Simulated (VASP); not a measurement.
Input of a VASP 6.6.1 run:

Contents of INCAR:

```
SYSTEM = As
PREC = Accurate
ENCUT = 400
EDIFF = 1E-6
ISMEAR = 0
SIGMA = 0.03
LREAL = .FALSE.
LASPH = .TRUE.
NELM = 120
ALGO = Normal
ISIF = 2
LWAVE = .FALSE.
LCHARG = .FALSE.
LDIPOL = .TRUE.
IDIPOL = 3
DIPOL = 0.5 0.5 0.500
GGA = PE
NBANDS = 22
GGA_COMPAT = .FALSE.
NELMDL = -8
```

KPOINTS

```
regular mesh
0
G
  12 12 1
  0 0 0
```

The input POSCAR:

```
As
1.0
    3.5708954811      0.0000000000      0.0000000000
   -1.7854477405      3.0924862009      0.0000000000
    0.0000000000      0.0000000000     17.3982477057
As
2
Direct
    0.3333333333      0.6666666667      0.4598164215
    0.6666666667      0.3333333333      0.5401835785
```

Potentials or basis: VASP PAW PBE potentials, release 64 (As_d).

The run is started by

```sh
$ cat potpaw_PBE.64/As_d/POTCAR > POTCAR
$ mpirun -np 1 vasp_std > vasp.out
```

Predict the largest force.

0.047 eV/Å.

What does it give for the band gap on the k mesh?

1.55 eV (least direct gap 2.04 eV).

Forces on the atoms (eV/Å):
```
As   0.000  0.000 -0.047
As   0.000  0.000  0.047
```

Cost: the PBE single point behind this (2 atoms in its input) needed 43 s on one MPI rank of Intel Xeon Platinum 8488C (Sapphire Rapids). The host was shared, so the time is rough.
